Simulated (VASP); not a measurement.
# Al5P2 (C2/m) in VASP: single point with PBE

Aim: the single point of Al5P2 with PBE.

Everything below comes from runs of VASP 6.6.1. Logs are shortened: lines on timing, memory, paths and dates and some standing lists are left out, and cuts for length are marked.

## (1) The cell of the first run

Symmetry: C2/m, No. 12, monoclinic system. The conventional cell has a = 9.467 Å, b = 7.375 Å, c = 3.767 Å, α = 90.00°, β = 109.14°, γ = 90.00°. Al (site symmetry 2/m) has 14 Al at 2.72 to 3.77 Å and 4 P at 2.80 to 3.42 Å within 3.8 Å. Within 4.0 Å of Al (site symmetry 1) lie 5 P at 2.51 to 3.62 Å and 11 Al at 2.58 to 3.99 Å. P (site symmetry m) has 12 Al at 2.51 to 3.62 Å and 4 P at 3.75 to 3.77 Å within 3.8 Å.

The cell was generated, and may not be a known phase.

## (2) Single point, PBE

INCAR reads:

```
SYSTEM = Al5P2
PREC = Accurate ; ENCUT = 500
EDIFF = 1E-6 ; ISMEAR = 0
SIGMA = 0.2 ; LREAL = .False.
LASPH = .True. ; NELM = 120
ALGO = Normal ; ISIF = 2
LWAVE = .False. ; LCHARG = .False.
GGA = PE ; NBANDS = 22
GGA_COMPAT = .False.
```

KPOINTS reads:

```
regular mesh
0
Gamma
  3 3 4
  0 0 0
```

POSCAR reads:

```
Al5P2
1.0
    4.7025433864     -3.6872890359      0.5407377050
    4.7025433864      3.6872890359      0.5407377050
   -1.6336678214      0.0000000000      3.3945455528
Al P
5 2
Direct
    0.0000000000      0.0000000000      0.0000000000
    0.8127625306      0.4229218274      0.8041117343
    0.5770781726      0.1872374694      0.1958882657
    0.1872374694      0.5770781726      0.1958882657
    0.4229218274      0.8127625306      0.8041117343
    0.2732040714      0.2732040714      0.5885791193
    0.7267959286      0.7267959286      0.4114208807
```

Potentials or basis: VASP PAW PBE potentials, release 64 (Al, P).

Command:

```
cat potpaw_PBE.64/Al/POTCAR potpaw_PBE.64/P/POTCAR > POTCAR
mpirun -np 1 vasp_std > vasp.out
```

OUTCAR:

```text
SYSTEM = Al5P2
   PREC = Accurate
   ENCUT = 500
   EDIFF = 1E-6
   ISMEAR = 0
   LREAL = .False.
   LASPH = .True.
   NELM = 120
   ISIF = 2
   GGA = PE

 ion  position               nearest neighbor table
   1  0.000  0.000  0.000-   2 2.72   3 2.72   4 2.72   5 2.72   6 2.80   7 2.80
   2  0.813  0.423  0.804-   7 2.51   4 2.58   7 2.61   3 2.62   1 2.72   5 2.87   6 2.94   3 3.05

   3  0.577  0.187  0.196-   6 2.51   5 2.58   6 2.61   2 2.62   1 2.72   4 2.87   7 2.94   2 3.05

   4  0.187  0.577  0.196-   6 2.51   2 2.58   6 2.61   5 2.62   1 2.72   3 2.87   7 2.94   5 3.05

   5  0.423  0.813  0.804-   7 2.51   3 2.58   7 2.61   4 2.62   1 2.72   2 2.87   6 2.94   4 3.05

   6  0.273  0.273  0.589-   3 2.51   4 2.51   3 2.61   4 2.61   1 2.80   5 2.94   2 2.94
   7  0.727  0.727  0.411-   2 2.51   5 2.51   2 2.61   5 2.61   1 2.80   4 2.94   3 2.94

  LATTYP: Found a base centered monoclinic cell.
 ALAT       =     9.4670611209
 B/A-ratio  =     0.7789722679
 C/A-ratio  =     0.3979272806
 COS(beta)  =    -0.3278813847

  Lattice vectors:

 A1 = (   4.7025433864,  -3.6872890359,   0.5407377050)
 A2 = (   4.7025433864,   3.6872890359,   0.5407377050)
 A3 = (  -1.6336678214,   0.0000000000,   3.3945455528)

Analysis of symmetry for initial positions (statically):
=====================================================================
 Subroutine PRICEL returns:
 Original cell was already a primitive cell.

 Routine SETGRP: Setting up the symmetry group for a
 base centered monoclinic supercell.

 Subroutine GETGRP returns: Found  4 space group operations
 (whereof  4 operations were pure point group operations)
 out of a pool of  4 trial point group operations.

The static configuration has the point symmetry C_2h.

Analysis of symmetry for dynamics (positions and initial velocities):
=====================================================================
 Subroutine PRICEL returns:
 Original cell was already a primitive cell.

 Routine SETGRP: Setting up the symmetry group for a
 base centered monoclinic supercell.

 Subroutine GETGRP returns: Found  4 space group operations
 (whereof  4 operations were pure point group operations)
 out of a pool of  4 trial point group operations.

The dynamic configuration has the point symmetry C_2h.

 Subroutine INISYM returns: Found  4 space group operations
 (whereof  4 operations are pure point group operations),
 and found     1 'primitive' translations

----------------------------------------------------------------------------------------

                                     Primitive cell

  volume of cell :     124.2350

  direct lattice vectors                    reciprocal lattice vectors
     4.702543386 -3.687289036  0.540737705     0.100749978 -0.135600978  0.048487197
     4.702543386  3.687289036  0.540737705     0.100749978  0.135600978  0.048487197
    -1.633667821  0.000000000  3.394545553    -0.032098148  0.000000000  0.279142605

  length of vectors
     6.000200997  6.000200997  3.767201887     0.175753212  0.175753212  0.280982001

  position of ions in fractional coordinates (direct lattice)
     0.000000000  0.000000000  0.000000000
     0.812762531  0.422921827  0.804111734
     0.577078173  0.187237469  0.195888266
     0.187237469  0.577078173  0.195888266
     0.422921827  0.812762531  0.804111734
     0.273204071  0.273204071  0.588579119
     0.726795929  0.726795929  0.411420881

  ion indices of the primitive-cell ions
   primitive index   ion index
                 1           1
                 2           2
                 3           3
                 4           4
                 5           5
                 6           6
                 7           7

----------------------------------------------------------------------------------------

 KPOINTS: regular mesh

Automatic generation of k-mesh.
 Grid dimensions read from file:
 generate k-points for:    3    3    4

 Generating k-lattice:

  Cartesian coordinates                     Fractional coordinates (reciprocal lattice)
     0.033583326 -0.045200326  0.016162399     0.333333333  0.000000000  0.000000000
     0.033583326  0.045200326  0.016162399     0.000000000  0.333333333  0.000000000
    -0.008024537  0.000000000  0.069785651     0.000000000  0.000000000  0.250000000

  Length of vectors
     0.058584404  0.058584404  0.070245500

  Shift w.r.t. Gamma in fractional coordinates (k-lattice)
     0.000000000  0.000000000  0.000000000

 Subroutine IBZKPT returns following result:
 ===========================================

 Found     14 irreducible k-points:

 Following reciprocal coordinates:
            Coordinates               Weight
  0.000000  0.000000  0.000000      1.000000
  0.333333 -0.000000  0.000000      4.000000
  0.333333  0.333333  0.000000      2.000000
 -0.333333  0.333333  0.000000      2.000000
  0.000000  0.000000  0.250000      2.000000
  0.333333 -0.000000  0.250000      4.000000
 -0.333333  0.000000  0.250000      4.000000
  0.333333  0.333333  0.250000      2.000000
 -0.333333  0.333333  0.250000      4.000000
 -0.333333 -0.333333  0.250000      2.000000
  0.000000  0.000000  0.500000      1.000000
  0.333333 -0.000000  0.500000      4.000000
  0.333333  0.333333  0.500000      2.000000
 -0.333333  0.333333  0.500000      2.000000
   k-points           NKPTS =     14   k-points in BZ     NKDIM =     14   number of bands    NBANDS=     22
   number of dos      NEDOS =    301   number of ions     NIONS =      7
   total plane-waves  NPLWV =  64512
   dimension x,y,z NGX =    48 NGY =   48 NGZ =   28
   dimension x,y,z NGXF=    96 NGYF=   96 NGZF=   56
   ions per type =               5   2
   NGX,Y,Z   is equivalent  to a cutoff of  13.30, 13.30, 12.36 a.u.
   NGXF,Y,Z  is equivalent  to a cutoff of  26.60, 26.60, 24.71 a.u.
 SYSTEM =  Al5P2
   PREC   = accura    normal or accurate (medium, high low for compatibility)
   ISTART =      0    job   : 0-new  1-cont  2-samecut
   ICHARG =      2    charge: 1-file 2-atom 10-const
   ISPIN  =      1    spin polarized calculation?
   LNONCOLLINEAR =      F non collinear calculations
   LSORBIT =      F    spin-orbit coupling
   LASPH  =      T    aspherical Exc in radial PAW
   ENCUT  =  500.0 eV  36.75 Ry    6.06 a.u.  10.94 10.94  6.87*2*pi/ulx,y,z
   NELM   =    120;   NELMIN=  2; NELMDL= -5     # of ELM steps
   EDIFF  = 0.1E-05   stopping-criterion for ELM
   LREAL  =      F    real-space projection
   EDIFFG = 0.1E-04   stopping-criterion for IOM
   NSW    =      0    number of steps for IOM
   IBRION =     -1    ionic relax: 0-MD 1-quasi-New 2-CG
   NFREE  =      0    steps in history (QN), initial steepest desc. (CG)
   ISIF   =      2    stress and relaxation
   ISYM   =      2    0-nonsym 1-usesym 2-fastsym
   POTIM  = 0.5000    time-step for ionic-motion
   TEBEG  =    0.0;   TEEND  =   0.0 temperature during run
   PSTRESS=    0.0 pullay stress
   NELECT =      25.0000    total number of electrons
   NUPDOWN=      -1.0000    fix difference up-down
   EMIN   =  10.00;   EMAX   =-10.00  energy-range for DOS
   EFERMI =   0.00;   METHOD = LEGACY
   ISMEAR =     0;   SIGMA  =   0.20  broadening in eV -4-tet -1-fermi 0-gaus
   EFERMI_NEDOS =   21; number of points for ismear=-14 and -15
   IALGO  =     38    algorithm
   IMIX   =      4    mixing-type and parameters
     AMIX     =   0.40;   BMIX     =  1.00
     AMIX_MAG =   1.60;   BMIX_MAG =  1.00
  volume/ion in A,a.u.               =      17.75       119.77
  Fermi-wavevector in a.u.,A,eV,Ry     =   0.959342  1.812894 12.521951  0.920337
  Thomas-Fermi vector in A             =   2.088530
   LORBIT       =      0    0 simple, 1 ext, 2 COOP (PROOUT), +10 PAW based schemes
   GGA     = PE    functional components
   LHFCALC =     F    Hartree Fock is set to
   AEXX    =    0.0000 exact exchange contribution
   IVDW    =     0    specifies the selected vdW correction
   LEPSILON=     F    determine dielectric tensor
   LRPA    =     F    only Hartree local field effects (RPA)
 non-spin polarized calculation
 Gauss-broadening in eV      SIGMA  =   0.20
  energy-cutoff  :      500.00
  volume of cell :      124.23
 maximum number of plane-waves:      3172
 NGX is ok and might be reduce to    48

 number of electron      24.9999999 magnetization

 Free energy of the ion-electron system (eV)
  ---------------------------------------------------
  ext. energy  EPLUGINS =         0.00000000
  ---------------------------------------------------
  free energy    TOTEN  =       -28.87160163 eV

  energy without entropy =      -28.81844526  energy(sigma->0) =      -28.84502344

 E-fermi :   7.0928     XC(G=0): -10.0206

 val. band max:        7.0642273815   @ k =   0.3333  -0.0000   0.2500
 cond. band min:       7.1558010349   @ k =   0.3333   0.3333   0.0000
 fundamental gap:      0.0915736534
 Fermi energy:         7.0927959551

 k-point     1 :       0.0000    0.0000    0.0000
  band No.  band energies     occupation
      1      -5.4886      2.00000
      2      -3.7235      2.00000
      3       0.2097      2.00000
      4       0.8099      2.00000
      5       1.1621      2.00000
      6       1.8453      2.00000
[... 14 lines left out ...]
     21      13.3785      0.00000
     22      13.7691      0.00000

 k-point     2 :       0.3333   -0.0000    0.0000
  band No.  band energies     occupation
      1      -5.1430      2.00000
      2      -4.2293      2.00000
      3      -0.2722      2.00000
      4       0.7515      2.00000
      5       0.9667      2.00000
      6       2.6134      2.00000
[... 14 lines left out ...]
     21      12.1315      0.00000
     22      12.7281      0.00000

 k-point     3 :       0.3333    0.3333    0.0000
  band No.  band energies     occupation
      1      -5.0353      2.00000
      2      -4.0957      2.00000
      3      -0.9329      2.00000
      4      -0.8467      2.00000
      5       2.5473      2.00000
      6       3.6726      2.00000
[... 14 lines left out ...]
     21      11.0294      0.00000
     22      11.6987      0.00000

 k-point     4 :      -0.3333    0.3333    0.0000
  band No.  band energies     occupation
      1      -4.6767      2.00000
      2      -4.5927      2.00000
      3      -1.2494      2.00000
      4      -0.0708      2.00000
      5       2.7445      2.00000
      6       3.5551      2.00000
[... 14 lines left out ...]
     21      11.0132      0.00000
     22      11.6430      0.00000

 k-point     5 :       0.0000    0.0000    0.2500
  band No.  band energies     occupation
      1      -4.9031      2.00000
      2      -3.3897      2.00000
      3       0.5186      2.00000
      4       0.6338      2.00000
      5       1.6856      2.00000
      6       1.9233      2.00000
[... 167 lines left out ...]
 k-point    12 :       0.3333   -0.0000    0.5000
  band No.  band energies     occupation
      1      -3.6509      2.00000
      2      -3.2460      2.00000
      3      -0.8295      2.00000
      4      -0.0144      2.00000
      5       1.5357      2.00000
      6       2.1226      2.00000
[... 14 lines left out ...]
     21      12.1607      0.00000
     22      12.9254      0.00000

 k-point    13 :       0.3333    0.3333    0.5000
  band No.  band energies     occupation
      1      -3.7793      2.00000
      2      -3.0060      2.00000
      3      -1.0156      2.00000
      4       0.7479      2.00000
      5       1.2444      2.00000
      6       1.3658      2.00000
[... 14 lines left out ...]
     21      11.1104      0.00000
     22      12.8303      0.00000

 k-point    14 :      -0.3333    0.3333    0.5000
  band No.  band energies     occupation
      1      -3.5928      2.00000
      2      -3.2483      2.00000
      3      -0.8727      2.00000
      4      -0.1734      2.00000
      5       1.9398      2.00000
      6       1.9916      2.00000
[... 14 lines left out ...]
     21      12.3746      0.00000
     22      12.9048      0.00000

------------------------ aborting loop because EDIFF is reached ----------------------------------------

  FORCE on cell =-STRESS in cart. coord.  units (eV):
  Direction    XX          YY          ZZ          XY          YZ          ZX
  --------------------------------------------------------------------------------------
  -------------------------------------------------------------------------------------
  Total       -0.0589240     -0.0938694      0.2329696      0.0000000      0.0000000     -0.0642532
  in kB       -0.7599041     -1.2105722      3.0044569      0.0000000      0.0000000     -0.8286319
  external PRESSURE =       0.3446602 kB  Pullay stress =       0.0000000 kB

 VOLUME and BASIS-vectors are now :
 -----------------------------------------------------------------------------
  energy-cutoff  :      500.00
  volume of cell :      124.23
      direct lattice vectors                 reciprocal lattice vectors
     4.702543386 -3.687289036  0.540737705     0.100749978 -0.135600978  0.048487197
     4.702543386  3.687289036  0.540737705     0.100749978  0.135600978  0.048487197
    -1.633667821  0.000000000  3.394545553    -0.032098148  0.000000000  0.279142605

 POSITION                                       TOTAL-FORCE (eV/Angst)
 -----------------------------------------------------------------------------------
      0.00000      0.00000      0.00000         0.000000      0.000000      0.000000
      4.49721     -1.43746      3.39778         0.021821      0.043745      0.039116
      3.27421     -1.43746      1.07825        -0.021821      0.043745     -0.039116
      3.27421      1.43746      1.07825        -0.021821     -0.043745     -0.039116
      4.49721      1.43746      3.39778         0.021821     -0.043745      0.039116
      1.60797      0.00000      2.29342         0.046722      0.000000      0.056267
      6.16345      0.00000      2.18260        -0.046722      0.000000     -0.056267
 -----------------------------------------------------------------------------------
    total drift:                               -0.000000      0.000000      0.000000

  FREE ENERGIE OF THE ION-ELECTRON SYSTEM (eV)
  ---------------------------------------------------
  free  energy   TOTEN  =       -28.8716016312 eV

  energy  without entropy=      -28.8184452574  energy(sigma->0) =      -28.84502344
```

It took 28 s on 1 thread of Intel Xeon (Emerald Rapids), shared host; peak memory 0.24 GiB.

What came out:

```yaml
Free_energy: -28.8716 eV
Pressure: 0.0 GPa
Largest_force: 0.073 eV/Å
Band_gap_on_the_k_mesh: zero (an odd number of electrons rules out a gap without spin polarisation)
```

Forces in eV/Å, atoms in the order of the input:
```
Al   0.000  0.000  0.000
Al   0.022  0.044  0.039
Al  -0.022  0.044 -0.039
Al  -0.022 -0.044 -0.039
Al   0.022 -0.044  0.039
P    0.047  0.000  0.056
P   -0.047  0.000 -0.056
```

Stress tensor (GPa, compression positive):
```
-0.08  0.00 -0.08
 0.00 -0.12  0.00
-0.08  0.00  0.30
```

Caveat: the k points lie up to 0.44 Å⁻¹ apart, too coarse for converged energies and pressures of a metal.

The gap in the log of VASP goes by the Fermi energy; the results here count the filled bands.